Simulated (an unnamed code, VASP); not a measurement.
# C in VASP and in the unnamed code

The input INCAR:

```
SYSTEM = C
ALGO = Fast
EDIFF = 1E-6
ENCUT = 520
GGA = PE
ISIF = 2
ISMEAR = 0
LASPH = .TRUE.
LCHARG = .FALSE.
LREAL = .FALSE.
LWAVE = .FALSE.
NBANDS = 16
NELM = 80
PREC = Accurate
SIGMA = 0.15
```

Contents of KPOINTS:

```
k-points
0
G
  18 18 6
  0 0 0
```

File POSCAR:

```
C
1.0
    1.1469476963     -1.9865213371      0.0000000000
    1.1469476963      1.9865213371      0.0000000000
    0.0000000000      0.0000000000      8.7070207245
C
4
Direct
    0.0833329406      0.9166670594      0.7503043452
    0.5833329406      0.4166670594      0.2496956548
    0.9166670594      0.0833329406      0.2496956548
    0.4166670594      0.5833329406      0.7503043452
```

Input for the unnamed code:

```yaml
crystal:
  lattice:
    - [1.1469476963, -1.9865213371, 0.0]
    - [1.1469476963, 1.9865213371, 0.0]
    - [0.0, 0.0, 8.7070207245]
  atoms:
    - { symbol: C, position: [0.0833329406, 0.9166670594, 0.7503043452] }
    - { symbol: C, position: [0.5833329406, 0.4166670594, 0.2496956548] }
    - { symbol: C, position: [0.9166670594, 0.0833329406, 0.2496956548] }
    - { symbol: C, position: [0.4166670594, 0.5833329406, 0.7503043452] }
basis:
  ecutwfc: 520.0
kpoints:
  mp_grid: { grid: [18, 18, 6] }
hamiltonian:
  xc: pbe
  pseudopotentials: { kind: paw, paw: { folder: soft_1 } }
scf:
  occupations: { method: gaussian, width: 0.15 }
output:
  forces: true
  stress: true
  eigenvalues: true
```

Change from the starting cell: normal strain along x -0.0700, normal strain along y -0.0700.

Alike in both runs: task single point; functional PBE; k mesh 18 × 18 × 6; occupations gaussian, width 0.15 eV; no spin polarisation.

```csv
,VASP,unnamed code
version,VASP 6.6.1,unnamed code
potentials or method,"VASP PAW PBE potentials, release 64 (C)","scalar-relativistic, plane waves, PAW"
plane-wave cutoff (eV),520,520
valence electrons in the cell,16,16
```

The unnamed code gave:

* gap on the k mesh at the Fermi level (eV): none
* pressure (GPa): 62.8
* traceless stress, the component that is largest in VASP (GPa): -62.86

**Question.** What did VASP give for the same quantities?

**Answer.** gap on the k mesh at the Fermi level (eV): none; pressure (GPa): 63.3; traceless stress, the component that is largest in VASP (GPa): -63.25.

A gap of «none» marks a metal or a gap that the smearing closes. Both programs put the cell under a high pressure, so it lies far from rest at this level.

Noted on VASP's run: the cell as given lies far from equilibrium.

Time and hardware:

|  | VASP | unnamed code |
| --- | --- | --- |
| wall time | not given | 9.4 s |
| run on | 1 core | 2 threads |
| processor | virtual AMD Turin | Arm Neoverse V1 |
| launch command | `mpirun -np 1 vasp_std > vasp.out` | `dft run input.yaml --threads 2 --pin off --max-ram 4096MiB --backend cpu --events-out ev --progress --plain --runs-dir out` |

Each time is that of a single run on a host shared with other jobs, which can slow it. A run may also have computed things that aren't shown. The unnamed code was a development build.
